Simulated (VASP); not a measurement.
# NbTe7 (P-3m1) in VASP: single point with PBE

Aim: the single point of NbTe7 with PBE.

Program: VASP 6.6.1. These are calculated values, not measurements. Logs are shortened: lines on timing, memory, paths and dates and some standing lists are left out, and cuts for length are marked.

### Step 1. The cell of the first run

It takes space group P-3m1 (No. 164, trigonal). The conventional cell has a = 3.785 Å, b = 3.785 Å, c = 19.700 Å, α = 90.00°, β = 90.00°, γ = 120.00°. Within 3.8 Å of Nb (site symmetry -3m) lie 6 Te at 2.83 Å and 6 Nb at 3.79 Å. Within 3.8 Å of Te (site symmetry 3m) lie 3 Nb at 2.83 Å and 6 Te at 3.79 Å. Te (site symmetry 3m) has 12 Te at 3.08 to 4.14 Å within 4.2 Å. Te (site symmetry 3m) has 12 Te at 3.08 to 3.79 Å within 4.1 Å. Te (site symmetry -3m) has 12 Te at 3.22 to 3.79 Å within 4.2 Å.

### Step 2. Single point, PBE

File INCAR:

```
PREC = Accurate
ENCUT = 500
EDIFF = 1E-6
ISMEAR = 0
SIGMA = 0.2
LREAL = False
LASPH = True
NELM = 120
ALGO = Normal
ISIF = 2
LWAVE = False
LCHARG = False
GGA = PE
NBANDS = 38
GGA_COMPAT = False
```

File KPOINTS:

```
regular mesh
0
Gamma
  6 6 1
```

File POSCAR:

```
NbTe7
1.0
    3.7854731293      0.0000000000      0.0000000000
   -1.8927365647      3.2783158953      0.0000000000
    0.0000000000      0.0000000000     19.6996678381
Nb Te
1 7
Direct
    0.0000000000      0.0000000000      0.0000000000
    0.3333333333      0.6666666667      0.0914691266
    0.6666666667      0.3333333333      0.9085308734
    1.0000000000      1.0000000000      0.7299993043
    0.0000000000      0.0000000000      0.2700006957
    0.6666666667      0.3333333333      0.3800476497
    0.3333333333      0.6666666667      0.6199523503
    0.0000000000      1.0000000000      0.5000000000
```

Potentials or basis: VASP PAW PBE potentials, release 64 (Nb_sv, Te).

Run with:

```bash
cat potpaw_PBE.64/Nb_sv/POTCAR potpaw_PBE.64/Te/POTCAR > POTCAR
mpirun -np 1 vasp_std > vasp.out
```

OUTCAR:

```text
PREC = Accurate
   ENCUT = 500
   EDIFF = 1E-6
   ISMEAR = 0
   LREAL = False
   LASPH = True
   NELM = 120
   ISIF = 2
   GGA = PE

 ion  position               nearest neighbor table
   1  0.000  0.000  0.000-   2 2.83   3 2.83   3 2.83   2 2.83   3 2.83   2 2.83
   2  0.333  0.667  0.091-   1 2.83   1 2.83   1 2.83
   3  0.667  0.333  0.909-   1 2.83   1 2.83   1 2.83
   4  0.000  0.000  0.730-   7 3.08   7 3.08   7 3.08
   5  0.000  0.000  0.270-   6 3.08   6 3.08   6 3.08
   6  0.667  0.333  0.380-   5 3.08   5 3.08   5 3.08   8 3.22   8 3.22   8 3.22
   7  0.333  0.667  0.620-   4 3.08   4 3.08   4 3.08   8 3.22   8 3.22   8 3.22
   8  0.000  0.000  0.500-   6 3.22   7 3.22   6 3.22   7 3.22   6 3.22   7 3.22

  LATTYP: Found a hexagonal cell.
 ALAT       =     3.7854731293
 C/A-ratio  =     5.2040173487

  Lattice vectors:

 A1 = (   3.7854731293,   0.0000000000,   0.0000000000)
 A2 = (  -1.8927365647,   3.2783158953,   0.0000000000)
 A3 = (   0.0000000000,   0.0000000000,  19.6996678381)

Analysis of symmetry for initial positions (statically):
=====================================================================
 Subroutine PRICEL returns:
 Original cell was already a primitive cell.

 Routine SETGRP: Setting up the symmetry group for a
 hexagonal supercell.

 Subroutine GETGRP returns: Found 12 space group operations
 (whereof 12 operations were pure point group operations)
 out of a pool of 24 trial point group operations.

The static configuration has the point symmetry D_3d.

Analysis of symmetry for dynamics (positions and initial velocities):
=====================================================================
 Subroutine PRICEL returns:
 Original cell was already a primitive cell.

 Routine SETGRP: Setting up the symmetry group for a
 hexagonal supercell.

 Subroutine GETGRP returns: Found 12 space group operations
 (whereof 12 operations were pure point group operations)
 out of a pool of 24 trial point group operations.

The dynamic configuration has the point symmetry D_3d.

 Subroutine INISYM returns: Found 12 space group operations
 (whereof 12 operations are pure point group operations),
 and found     1 'primitive' translations

----------------------------------------------------------------------------------------
[... 90 lines left out ...]
   NSW    =      0    number of steps for IOM
   IBRION =     -1    ionic relax: 0-MD 1-quasi-New 2-CG
   NFREE  =      0    steps in history (QN), initial steepest desc. (CG)
   ISIF   =      2    stress and relaxation
   ISYM   =      2    0-nonsym 1-usesym 2-fastsym
   POTIM  = 0.5000    time-step for ionic-motion
   TEBEG  =    0.0;   TEEND  =   0.0 temperature during run
   PSTRESS=    0.0 pullay stress
   NELECT =      55.0000    total number of electrons
   NUPDOWN=      -1.0000    fix difference up-down
   EMIN   =  10.00;   EMAX   =-10.00  energy-range for DOS
   EFERMI =   0.00;   METHOD = LEGACY
   ISMEAR =     0;   SIGMA  =   0.20  broadening in eV -4-tet -1-fermi 0-gaus
   EFERMI_NEDOS =   21; number of points for ismear=-14 and -15
   IALGO  =     38    algorithm
   IMIX   =      4    mixing-type and parameters
     AMIX     =   0.40;   BMIX     =  1.00
     AMIX_MAG =   1.60;   BMIX_MAG =  1.00
  volume/ion in A,a.u.               =      30.56       206.22
  Fermi-wavevector in a.u.,A,eV,Ry     =   0.995678  1.881559 13.488483  0.991376
  Thomas-Fermi vector in A             =   2.127715
   LORBIT       =      0    0 simple, 1 ext, 2 COOP (PROOUT), +10 PAW based schemes
   GGA     = PE    functional components
   LHFCALC =     F    Hartree Fock is set to
   AEXX    =    0.0000 exact exchange contribution
   IVDW    =     0    specifies the selected vdW correction
   LEPSILON=     F    determine dielectric tensor
   LRPA    =     F    only Hartree local field effects (RPA)
 non-spin polarized calculation
 Gauss-broadening in eV      SIGMA  =   0.20
  energy-cutoff  :      500.00
  volume of cell :      244.47
 maximum number of plane-waves:      6234
 NGX is ok and might be reduce to    28

 number of electron      55.0000001 magnetization

 Free energy of the ion-electron system (eV)
  ---------------------------------------------------
  ext. energy  EPLUGINS =         0.00000000
  ---------------------------------------------------
  free energy    TOTEN  =       -32.06201374 eV

  energy without entropy =      -31.92538363  energy(sigma->0) =      -31.99369869

 E-fermi :   6.8453     XC(G=0):  -9.5693

 val. band max:        6.8220404447   @ k =   0.0000   0.0000   0.0000
 cond. band min:       6.9086251186   @ k =   0.1667  -0.0000   0.0000
 fundamental gap:      0.0865846739
 Fermi energy:         6.8453327347

 k-point     1 :       0.0000    0.0000    0.0000
  band No.  band energies     occupation
      1     -48.7014      2.00000
      2     -24.7586      2.00000
      3     -24.7586      2.00000
      4     -24.6800      2.00000
      5      -7.2036      2.00000
      6      -6.7808      2.00000
[... 276 lines left out ...]
     37       9.6177      0.00000
     38      11.9796      0.00000

------------------------ aborting loop because EDIFF is reached ----------------------------------------

  FORCE on cell =-STRESS in cart. coord.  units (eV):
  Direction    XX          YY          ZZ          XY          YZ          ZX
  --------------------------------------------------------------------------------------
  -------------------------------------------------------------------------------------
  Total        0.1800238      0.1800238     -0.3711070     -0.0000000      0.0000000      0.0000000
  in kB        1.1798063      1.1798063     -2.4320910     -0.0000000      0.0000000      0.0000000
  external PRESSURE =      -0.0241595 kB  Pullay stress =       0.0000000 kB

 VOLUME and BASIS-vectors are now :
 -----------------------------------------------------------------------------
  energy-cutoff  :      500.00
  volume of cell :      244.47
      direct lattice vectors                 reciprocal lattice vectors
     3.785473129  0.000000000  0.000000000     0.264167771  0.152517334  0.000000000
    -1.892736565  3.278315895  0.000000000     0.000000000  0.305034668  0.000000000
     0.000000000  0.000000000 19.699667838     0.000000000  0.000000000  0.050762277

 POSITION                                       TOTAL-FORCE (eV/Angst)
 -----------------------------------------------------------------------------------
      0.00000      0.00000      0.00000        -0.000000      0.000000      0.000000
     -0.00000      2.18554      1.80191        -0.000000      0.000000      0.002180
      1.89274      1.09277     17.89776         0.000000     -0.000000     -0.002180
      0.00000      0.00000     14.38074        -0.000000      0.000000     -0.058429
      0.00000      0.00000      5.31892         0.000000      0.000000      0.058429
      1.89274      1.09277      7.48681         0.000000      0.000000     -0.014207
     -0.00000      2.18554     12.21286        -0.000000     -0.000000      0.014207
      0.00000      0.00000      9.84983        -0.000000      0.000000      0.000000
 -----------------------------------------------------------------------------------
    total drift:                                0.000000     -0.000000      0.000000

  FREE ENERGIE OF THE ION-ELECTRON SYSTEM (eV)
  ---------------------------------------------------
  free  energy   TOTEN  =       -32.0620137439 eV

  energy  without entropy=      -31.9253836322  energy(sigma->0) =      -31.99369869
```

OSZICAR:

```text
N       E                     dE             d eps       ncg     rms          rms(c)
DAV:   1     0.326703990526E+03    0.32670E+03   -0.21929E+04   556   0.118E+03
DAV:   2    -0.306265741452E+01   -0.32977E+03   -0.31914E+03   720   0.263E+02
DAV:   3    -0.313571981251E+02   -0.28295E+02   -0.27594E+02   736   0.743E+01
DAV:   4    -0.329914354389E+02   -0.16342E+01   -0.16236E+01   912   0.193E+01
DAV:   5    -0.330271942828E+02   -0.35759E-01   -0.35728E-01   736   0.205E+00    0.174E+01
DAV:   6    -0.323352311851E+02    0.69196E+00   -0.47071E+00   780   0.998E+00    0.108E+01
DAV:   7    -0.357057079423E+02   -0.33705E+01   -0.25582E+01   778   0.129E+01    0.955E+00
DAV:   8    -0.330931579083E+02    0.26126E+01   -0.57403E+01   746   0.153E+01    0.595E+00
DAV:   9    -0.321325845421E+02    0.96057E+00   -0.26673E+00   668   0.555E+00    0.281E+00
DAV:  10    -0.320746286735E+02    0.57956E-01   -0.27206E-01   602   0.199E+00    0.182E+00
DAV:  11    -0.320716453403E+02    0.29833E-02   -0.28709E-02   840   0.679E-01    0.124E+00
DAV:  12    -0.320623817277E+02    0.92636E-02   -0.47865E-02   650   0.622E-01    0.341E-01
DAV:  13    -0.320624954056E+02   -0.11368E-03   -0.12428E-02   642   0.333E-01    0.178E-01
DAV:  14    -0.320620523203E+02    0.44309E-03   -0.35101E-03   744   0.172E-01    0.113E-01
DAV:  15    -0.320620514087E+02    0.91164E-06   -0.32281E-04   632   0.531E-02    0.104E-01
DAV:  16    -0.320620197004E+02    0.31708E-04   -0.14547E-04   792   0.423E-02    0.443E-02
DAV:  17    -0.320620143309E+02    0.53695E-05   -0.70390E-05   718   0.340E-02    0.246E-02
DAV:  18    -0.320620137439E+02    0.58699E-06   -0.66168E-06   598   0.110E-02
   1 F= -.32062014E+02 E0= -.31993699E+02  d E =-.136630E+00
```

Wall time 1.7 min (1 thread of Intel Xeon (Emerald Rapids), shared host); peak memory 0.33 GiB.

What came out:

```
Free energy            : -32.0620 eV
Pressure               : 0.0 GPa
Largest force          : 0.058 eV/Å
Band gap on the k mesh : zero (an odd number of electrons rules out a gap without spin polarisation)
```

Forces on the atoms (eV/Å):
```
Nb   0.000  0.000  0.000
Te   0.000  0.000  0.002
Te   0.000  0.000 -0.002
Te   0.000  0.000 -0.058
Te   0.000  0.000  0.058
Te   0.000  0.000 -0.014
Te   0.000  0.000  0.014
Te   0.000  0.000  0.000
```

Caveat: spin-orbit coupling is left out, which moves the levels of the heavy elements; this functional lacks dispersion, which binds layers or chains, so the pressure and a relaxed spacing across them are unreliable; an odd number of electrons without spin polarisation forces a metal; a magnetic or distorted state may lie lower.

The gap in the log of VASP goes by the Fermi energy; the results here count the filled bands.